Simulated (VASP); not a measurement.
# SiC in VASP: single point with PBE

Aim: the single point of SiC with PBE.

All numbers are computed with VASP 6.6.1; they aren't measurements. Logs are shortened: lines on timing, memory, paths and dates and some standing lists are left out, and cuts for length are marked.

## (1) The cell of the first run

The cell holds a slab with vacuum, 2 atoms: a = 3.128 Å, b = 3.128 Å, c = 18.200 Å, α = 90.00°, β = 90.00°, γ = 120.00°.

## (2) Single point, PBE

Input file INCAR:

```
SYSTEM = SiC
ALGO = Normal ; DIPOL = 0.5 0.5 0.608
EDIFF = 1E-6 ; ENCUT = 520
GGA = PE ; GGA_COMPAT = .False.
IDIPOL = 3 ; ISIF = 2
ISMEAR = 0 ; LASPH = .True.
LCHARG = .False. ; LDIPOL = .True.
LREAL = .False. ; LWAVE = .False.
NBANDS = 11 ; NELM = 120
NELMDL = -8 ; PREC = Accurate
SIGMA = 0.04
```

Input file KPOINTS:

```
k-points
0
Gamma
  12 12 1
  0 0 0
```

Input file POSCAR:

```
SiC
1.0
    3.1280407612      0.0000000000      0.0000000000
   -1.5640203806      2.7089627633      0.0000000000
    0.0000000000      0.0000000000     18.2000000000
Si C
1 1
Direct
    0.0000000000      0.0000000000      0.6075906177
    0.6666666667      0.3333333333      0.6078863408
```

Potentials or basis: VASP PAW PBE potentials, release 64 (Si, C).

Command:

```bash
$ cat potpaw_PBE.64/Si/POTCAR potpaw_PBE.64/C/POTCAR > POTCAR
$ mpirun -np 1 vasp_std > vasp.out
```

OUTCAR:

```text
SYSTEM = SiC
   EDIFF = 1E-6
   ENCUT = 520
   GGA = PE
   ISIF = 2
   ISMEAR = 0
   LASPH = .True.
   LREAL = .False.
   NELM = 120
   NELMDL = -8
   PREC = Accurate

 ion  position               nearest neighbor table
   1  0.000  0.000  0.608-   2 1.81   2 1.81   2 1.81
   2  0.667  0.333  0.608-   1 1.81   1 1.81   1 1.81

  LATTYP: Found a hexagonal cell.
 ALAT       =     3.1280407612
 C/A-ratio  =     5.8183385031

  Lattice vectors:

 A1 = (   3.1280407612,   0.0000000000,   0.0000000000)
 A2 = (  -1.5640203806,   2.7089627633,   0.0000000000)
 A3 = (   0.0000000000,   0.0000000000,  18.2000000000)

Analysis of symmetry for initial positions (statically):
=====================================================================
 Subroutine PRICEL returns:
 Original cell was already a primitive cell.

 Routine SETGRP: Setting up the symmetry group for a
 hexagonal supercell.

 Subroutine GETGRP returns: Found  6 space group operations
 (whereof  6 operations were pure point group operations)
 out of a pool of 24 trial point group operations.

The static configuration has the point symmetry C_3v.

Analysis of symmetry for dynamics (positions and initial velocities):
=====================================================================
 Subroutine PRICEL returns:
 Original cell was already a primitive cell.

 Routine SETGRP: Setting up the symmetry group for a
 hexagonal supercell.

 Subroutine GETGRP returns: Found  6 space group operations
 (whereof  6 operations were pure point group operations)
 out of a pool of 24 trial point group operations.

The dynamic configuration has the point symmetry C_3v.

 Subroutine INISYM returns: Found  6 space group operations
 (whereof  6 operations are pure point group operations),
 and found     1 'primitive' translations

----------------------------------------------------------------------------------------

                                     Primitive cell

  volume of cell :     154.2222

  direct lattice vectors                    reciprocal lattice vectors
     3.128040761  0.000000000  0.000000000     0.319688929  0.184572489  0.000000000
    -1.564020381  2.708962763  0.000000000     0.000000000  0.369144978  0.000000000
     0.000000000  0.000000000 18.200000000     0.000000000  0.000000000  0.054945055

  length of vectors
     3.128040761  3.128040761 18.200000000     0.369144978  0.369144978  0.054945055

  position of ions in fractional coordinates (direct lattice)
     0.000000000  0.000000000  0.607590618
     0.666666667  0.333333333  0.607886341

  ion indices of the primitive-cell ions
   primitive index   ion index
                 1           1
                 2           2

----------------------------------------------------------------------------------------

 KPOINTS: k-points

Automatic generation of k-mesh.
 Grid dimensions read from file:
 generate k-points for:   12   12    1

 Generating k-lattice:

  Cartesian coordinates                     Fractional coordinates (reciprocal lattice)
     0.026640744  0.015381041  0.000000000     0.083333333  0.000000000  0.000000000
     0.000000000  0.030762082  0.000000000     0.000000000  0.083333333  0.000000000
     0.000000000  0.000000000  0.054945055     0.000000000  0.000000000  1.000000000

  Length of vectors
     0.030762082  0.030762082  0.054945055

  Shift w.r.t. Gamma in fractional coordinates (k-lattice)
     0.000000000  0.000000000  0.000000000

 Subroutine IBZKPT returns following result:
 ===========================================

 Found     19 irreducible k-points:

 Following reciprocal coordinates:
            Coordinates               Weight
  0.000000  0.000000  0.000000      1.000000
  0.083333  0.000000  0.000000      6.000000
  0.166667  0.000000  0.000000      6.000000
  0.250000  0.000000  0.000000      6.000000
  0.333333  0.000000  0.000000      6.000000
  0.416667  0.000000  0.000000      6.000000
[... 11 lines left out ...]
  0.333333  0.250000  0.000000     12.000000
  0.333333  0.333333  0.000000      2.000000
   k-points           NKPTS =     19   k-points in BZ     NKDIM =     19   number of bands    NBANDS=     11
   number of dos      NEDOS =    301   number of ions     NIONS =      2
   total plane-waves  NPLWV =  80640
   dimension x,y,z NGX =    24 NGY =   24 NGZ =  140
   dimension x,y,z NGXF=    48 NGYF=   48 NGZF=  280
   ions per type =               1   1
   NGX,Y,Z   is equivalent  to a cutoff of  12.76, 12.76, 12.79 a.u.
   NGXF,Y,Z  is equivalent  to a cutoff of  25.51, 25.51, 25.58 a.u.
 SYSTEM =  SiC
   PREC   = accura    normal or accurate (medium, high low for compatibility)
   ISTART =      0    job   : 0-new  1-cont  2-samecut
   ICHARG =      2    charge: 1-file 2-atom 10-const
   ISPIN  =      1    spin polarized calculation?
   LNONCOLLINEAR =      F non collinear calculations
   LSORBIT =      F    spin-orbit coupling
   LASPH  =      T    aspherical Exc in radial PAW
   ENCUT  =  520.0 eV  38.22 Ry    6.18 a.u.   5.82  5.82 33.84*2*pi/ulx,y,z
   NELM   =    120;   NELMIN=  2; NELMDL= -8     # of ELM steps
   EDIFF  = 0.1E-05   stopping-criterion for ELM
   LREAL  =      F    real-space projection
   EDIFFG = 0.1E-04   stopping-criterion for IOM
   NSW    =      0    number of steps for IOM
   IBRION =     -1    ionic relax: 0-MD 1-quasi-New 2-CG
   NFREE  =      0    steps in history (QN), initial steepest desc. (CG)
   ISIF   =      2    stress and relaxation
   ISYM   =      2    0-nonsym 1-usesym 2-fastsym
   POTIM  = 0.5000    time-step for ionic-motion
   TEBEG  =    0.0;   TEEND  =   0.0 temperature during run
   PSTRESS=    0.0 pullay stress
   NELECT =       8.0000    total number of electrons
   NUPDOWN=      -1.0000    fix difference up-down
   EMIN   =  10.00;   EMAX   =-10.00  energy-range for DOS
   EFERMI =   0.00;   METHOD = LEGACY
   ISMEAR =     0;   SIGMA  =   0.04  broadening in eV -4-tet -1-fermi 0-gaus
   EFERMI_NEDOS =   21; number of points for ismear=-14 and -15
   IALGO  =     38    algorithm
   IMIX   =      4    mixing-type and parameters
     AMIX     =   0.40;   BMIX     =  1.00
     AMIX_MAG =   1.60;   BMIX_MAG =  1.00
  volume/ion in A,a.u.               =      77.11       520.37
  Fermi-wavevector in a.u.,A,eV,Ry     =   0.610552  1.153776  5.071892  0.372774
  Thomas-Fermi vector in A             =   1.666154
   LORBIT       =      0    0 simple, 1 ext, 2 COOP (PROOUT), +10 PAW based schemes
   GGA     = PE    functional components
   LHFCALC =     F    Hartree Fock is set to
   AEXX    =    0.0000 exact exchange contribution
   IVDW    =     0    specifies the selected vdW correction
   LEPSILON=     F    determine dielectric tensor
   LRPA    =     F    only Hartree local field effects (RPA)
 non-spin polarized calculation
 Gauss-broadening in eV      SIGMA  =   0.04
  energy-cutoff  :      520.00
  volume of cell :      154.22
 maximum number of plane-waves:      4176
 NGX is ok and might be reduce to    24
   NGX = 11   NGY = 11   NGZ = 67

 dipolmoment           0.000000      0.000000     -0.000000 electrons x Angstroem

 number of electron       8.0000000 magnetization

 dipolmoment           0.000000      0.000000      0.001226 electrons x Angstroem

 Free energy of the ion-electron system (eV)
  ---------------------------------------------------
  ext. energy  EPLUGINS =         0.00000000
  ---------------------------------------------------
  free energy    TOTEN  =       -14.04135729 eV

  energy without entropy =      -14.04135729  energy(sigma->0) =      -14.04135729

 E-fermi :  -3.0218     XC(G=0):  -2.3760

 val. band max:       -3.2506062552   @ k =   0.3333   0.3333   0.0000
 cond. band min:      -0.7986868463   @ k =   0.3333   0.3333   0.0000
 fundamental gap:      2.4519194089
 Fermi energy:        -3.0217746242

 k-point     1 :       0.0000    0.0000    0.0000
  band No.  band energies     occupation
      1     -16.8152      2.00000
      2      -6.9312      2.00000
      3      -4.6269      2.00000
      4      -4.6269      2.00000
      5      -0.2429      0.00000
      6       1.5016      0.00000
      7       1.8235      0.00000
      8       2.6355      0.00000
      9       3.1378      0.00000
     10       4.0325      0.00000
     11       4.0325      0.00000

 k-point     2 :       0.0833    0.0000    0.0000
  band No.  band energies     occupation
      1     -16.7037      2.00000
      2      -6.8143      2.00000
      3      -5.1312      2.00000
      4      -4.7603      2.00000
      5      -0.0443      0.00000
      6       1.6266      0.00000
      7       1.9779      0.00000
      8       2.8027      0.00000
      9       3.2420      0.00000
     10       3.7849      0.00000
     11       4.3867      0.00000

 k-point     3 :       0.1667    0.0000    0.0000
  band No.  band energies     occupation
      1     -16.3730      2.00000
      2      -6.4674      2.00000
      3      -6.3285      2.00000
      4      -5.0907      2.00000
      5       0.3934      0.00000
      6       1.9690      0.00000
      7       2.3340      0.00000
      8       2.8176      0.00000
      9       3.4313      0.00000
     10       3.8071      0.00000
     11       4.6203      0.00000
[... 197 lines left out ...]
 k-point    18 :       0.3333    0.2500    0.0000
  band No.  band energies     occupation
      1     -13.5976      2.00000
      2     -10.5165      2.00000
      3      -8.3680      2.00000
      4      -3.5143      2.00000
      5      -0.6170      0.00000
      6       3.3076      0.00000
      7       4.0123      0.00000
      8       4.9615      0.00000
      9       6.6626      0.00000
     10       6.9278      0.00000
     11       7.3381      0.00000

 k-point    19 :       0.3333    0.3333    0.0000
  band No.  band energies     occupation
      1     -13.3742      2.00000
      2     -10.5270      2.00000
      3      -8.8234      2.00000
      4      -3.2506      2.00000
      5      -0.7987      0.00000
      6       3.6236      0.00000
      7       3.7948      0.00000
      8       5.4028      0.00000
      9       7.1471      0.00000
     10       8.0654      0.00000
     11       8.1927      0.00000

------------------------ aborting loop because EDIFF is reached ----------------------------------------

 vacuum level on the upper side and lower side of the slab       (xc-potential included)        -0.111        -0.136

  FORCE on cell =-STRESS in cart. coord.  units (eV):
  Direction    XX          YY          ZZ          XY          YZ          ZX
  --------------------------------------------------------------------------------------
  -------------------------------------------------------------------------------------
  Total       -1.2031144     -1.2031144     -0.0061202      0.0000000     -0.0000000     -0.0000000
  in kB      -12.4988676    -12.4988676     -0.0635815      0.0000000     -0.0000000     -0.0000000
  external PRESSURE =      -8.3537722 kB  Pullay stress =       0.0000000 kB

 VOLUME and BASIS-vectors are now :
 -----------------------------------------------------------------------------
  energy-cutoff  :      520.00
  volume of cell :      154.22
      direct lattice vectors                 reciprocal lattice vectors
     3.128040761  0.000000000  0.000000000     0.319688929  0.184572489  0.000000000
    -1.564020381  2.708962763  0.000000000     0.000000000  0.369144978  0.000000000
     0.000000000  0.000000000 18.200000000     0.000000000  0.000000000  0.054945055

 POSITION                                       TOTAL-FORCE (eV/Angst)
 -----------------------------------------------------------------------------------
      0.00000      0.00000     11.05815         0.000000      0.000000      0.030987
      1.56402      0.90299     11.06353        -0.000000      0.000000     -0.030987
 -----------------------------------------------------------------------------------
    total drift:                               -0.000000      0.000000      0.000074

  FREE ENERGIE OF THE ION-ELECTRON SYSTEM (eV)
  ---------------------------------------------------
  free  energy   TOTEN  =       -14.0413572881 eV

  energy  without entropy=      -14.0413572881  energy(sigma->0) =      -14.04135729

 vacuum level on the upper side and lower side of the slab         1.715         1.689
```

It took 70 s on 1 thread of AMD EPYC 7R43 (Zen 3), shared host; peak memory 0.24 GiB.

Results:

```
Free energy            : -14.0414 eV
Largest force          : 0.031 eV/Å
Band gap on the k mesh : 2.45 eV
```

Forces in eV/Å, atoms in the order of the input:
```
Si   0.000  0.000  0.031
C    0.000  0.000 -0.031
```
